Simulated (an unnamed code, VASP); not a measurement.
KF in VASP and in the unnamed code

INCAR

```
SYSTEM = KF
PREC     = Accurate       ! precision mode
ENCUT    = 520            ! plane-wave cutoff, eV
EDIFF    = 1E-6           ! SCF threshold, eV
ISMEAR   = 0              ! smearing method
SIGMA    = 0.05           ! smearing width, eV
LREAL    = .FALSE.        ! projectors in reciprocal space
LASPH    = .TRUE.         ! aspherical terms in the spheres
NELM     = 80             ! most SCF steps
ALGO     = Normal         ! electronic algorithm
ISIF     = 2              ! what is computed and relaxed
LWAVE    = .FALSE.        ! write WAVECAR
LCHARG   = .FALSE.        ! write CHGCAR
GGA      = PE             ! functional
NBANDS   = 15             ! bands
```

The input KPOINTS:

```
regular mesh
0
G
  8 8 8
  0 0 0
```

POSCAR

```
KF
1.0
    0.1164688126      2.7554902465      2.7554902465
    2.7554902465      0.1164688126      2.7554902465
    2.7554902465      2.7554902465      0.1164688126
K F
1 1
Direct
    0.0000000000      0.0000000000      0.0000000000
    0.5000000000      0.5000000000      0.5000000000
```

Input for the unnamed code:

```yaml
crystal:
  lattice:
    - [0.1164688126, 2.7554902465, 2.7554902465]
    - [2.7554902465, 0.1164688126, 2.7554902465]
    - [2.7554902465, 2.7554902465, 0.1164688126]
  atoms:
    - { symbol: K, position: [0.0, 0.0, 0.0] }
    - { symbol: F, position: [0.5, 0.5, 0.5] }
basis:
  ecutwfc: 520.0
kpoints:
  mp_grid: { grid: [8, 8, 8] }
hamiltonian:
  xc: pbe
scf:
  occupations: { method: gaussian, width: 0.05 }
output:
  forces: true
  stress: true
  eigenvalues: true
```

Alike in both runs: task single point; functional PBE; k mesh 8 × 8 × 8; occupations gaussian, width 0.05 eV; no spin polarisation.

|  | VASP | unnamed code |
| --- | --- | --- |
| version | VASP 6.6.1 | unnamed code |
| potentials or method | VASP PAW PBE potentials, release 64 (K_sv, F) | scalar-relativistic, plane waves, PAW |
| plane-wave cutoff (eV) | 520 | 520 |
| valence electrons in the cell | 16 | 16 |

VASP gave:

| Quantity | Value |
| --- | --- |
| gap on the k mesh at the Fermi level (eV) | 5.98 |
| least direct gap on the mesh (eV) | 5.98 |
| pressure (GPa) | 0.4 |
| traceless stress, the component that is largest in VASP (GPa) | -0.65 |

Question: What did the unnamed code give for the same quantities?

Answer: gap on the k mesh at the Fermi level (eV): 6.00; least direct gap on the mesh (eV): 6.00; pressure (GPa): 0.4; traceless stress, the component that is largest in VASP (GPa): -0.66.

The functional is the same, so the differences come from potentials, cutoffs and numerics.

Cost of the runs:

|  | VASP | unnamed code |
| --- | --- | --- |
| wall time | not given | 1.1 s |
| run on | 1 core | 1 thread |
| processor | Intel Xeon Platinum 8259CL (Skylake/Cascade Lake) | Intel Xeon 6975P-C (Granite Rapids) |
| launch command | `mpirun -np 1 vasp_std > vasp.out` | `dft run input.yaml --threads 1 --pin off --max-ram 2048MiB --backend cpu --events-out ev --progress --plain --runs-dir out` |

Each run was timed once on a shared host, so it is rough. A run may also have computed things that aren't shown. The unnamed code was a development build.
